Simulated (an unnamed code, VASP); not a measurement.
## CrGaO3: VASP beside the unnamed code

INCAR

```
SYSTEM = CrGaO3
PREC = Accurate ; ENCUT = 520
EDIFF = 1E-6 ; ISMEAR = 0
SIGMA = 0.1 ; LREAL = .FALSE.
LASPH = .TRUE. ; NELM = 150
ALGO = Normal ; ISIF = 2
LWAVE = .FALSE. ; LCHARG = .TRUE.
ISPIN = 2 ; MAGMOM = 0 0 3 3 0 0 0 0 0 0
LORBIT = 11 ; LMAXMIX = 4
LDAU = .TRUE. ; LDAUTYPE = 2
LDAUL = -1 2 -1 ; LDAUU = 0 3.7 0
LDAUJ = 0 0 0 ; LDAUPRINT = 1
GGA = PE ; LELF = .TRUE.
LVHAR = .TRUE. ; NBANDS = 58
```

File KPOINTS:

```
regular mesh
0
G
  6 6 6
  0 0 0
```

POSCAR

```
CrGaO3
1.0
    2.4726628900      1.4275925900      4.5200962700
   -2.4726628900      1.4275925900      4.5200962700
    0.0000000000     -2.8551851700      4.5200962700
Ga Cr O
2 2 6
Direct
    0.3474800000      0.3474800000      0.3474800000
    0.1525200000      0.1525200000      0.1525200000
    0.6525200000      0.6525200000      0.6525200000
    0.8474800000      0.8474800000      0.8474800000
    0.5558000000      0.9442000000      0.2500000000
    0.2500000000      0.5558000000      0.9442000000
    0.9442000000      0.2500000000      0.5558000000
    0.4442000000      0.0558000000      0.7500000000
    0.7500000000      0.4442000000      0.0558000000
    0.0558000000      0.7500000000      0.4442000000
```

Input for the unnamed code:

```yaml
crystal:
  lattice:
    - [2.47266289, 1.42759259, 4.52009627]
    - [-2.47266289, 1.42759259, 4.52009627]
    - [0.0, -2.85518517, 4.52009627]
  atoms:
    - { symbol: Ga, position: [0.34748, 0.34748, 0.34748] }
    - { symbol: Ga, position: [0.15252, 0.15252, 0.15252] }
    - { symbol: Cr, position: [0.65252, 0.65252, 0.65252], spin: 3.0 }
    - { symbol: Cr, position: [0.84748, 0.84748, 0.84748], spin: 3.0 }
    - { symbol: O, position: [0.5558, 0.9442, 0.25] }
    - { symbol: O, position: [0.25, 0.5558, 0.9442] }
    - { symbol: O, position: [0.9442, 0.25, 0.5558] }
    - { symbol: O, position: [0.4442, 0.0558, 0.75] }
    - { symbol: O, position: [0.75, 0.4442, 0.0558] }
    - { symbol: O, position: [0.0558, 0.75, 0.4442] }
basis:
  ecutwfc: 420
kpoints:
  mp_grid: { grid: [6, 6, 6] }
hamiltonian:
  xc: pbe
  hubbard: { sites: [{ species: Cr, l: d, u_eff: 3.7 }] }
scf:
  occupations: { method: gaussian, width: 0.1 }
  lower_state_search: "off"
output:
  forces: true
  stress: true
  eigenvalues: true
  populations: true
magnetization:
  spin_polarized: true
```

Alike in both runs: task single point; functional PBE; k mesh 6 × 6 × 6; occupations gaussian, width 0.1 eV; collinear spin; Hubbard terms Cr d U = 3.7 eV.

|  | VASP | unnamed code |
| --- | --- | --- |
| version | VASP 6.6.1 | unnamed code |
| potentials or method | VASP PAW PBE potentials, release 64 (Ga_d, Cr_pv, O), cutoff 520 eV | scalar-relativistic, plane waves, PAW |
| valence electrons in the cell | 86 | 90 |

```csv
,VASP,unnamed code,unnamed code less VASP
gap on the k mesh at the Fermi level (eV),3.09,2.94,-0.149
least direct gap on the mesh (eV),3.14,2.99,-0.143
pressure (GPa),15.8,13.3,-2.52
"traceless stress, the component that is largest in VASP (GPa)",0.89,0.81,-0.077
rms of the force components (eV/Å),0.398,0.378,-0.0199
net moment per atom (μB),0.60,0.60,0.000
size of the moment on the site where the two differ most (μB),2.94,2.45,-0.487
```

Site moments also hang on the region over which each program counts them. The programs project onto different local orbitals, so the same U acts differently, and such runs can settle in different states. Atom by atom the forces differ by 0.048 eV/Å (rms over components). VASP's potentials hold 86 valence electrons a cell and the unnamed code's 90, so a difference there can come from the potentials and not from the codes.

Run times:

- unnamed code: 20 s of wall time on 4 threads of an Intel Xeon Platinum 8259CL (Skylake/Cascade Lake), started by `dft run input.yaml --threads 4 --pin off --max-ram 10240MiB --backend cpu --events-out ev --progress --plain --runs-dir out`.

Each time is that of a single run on a host shared with other jobs, which can slow it. A run may also have computed things that aren't shown. The unnamed code was a development build. These times show the scale of the cost.
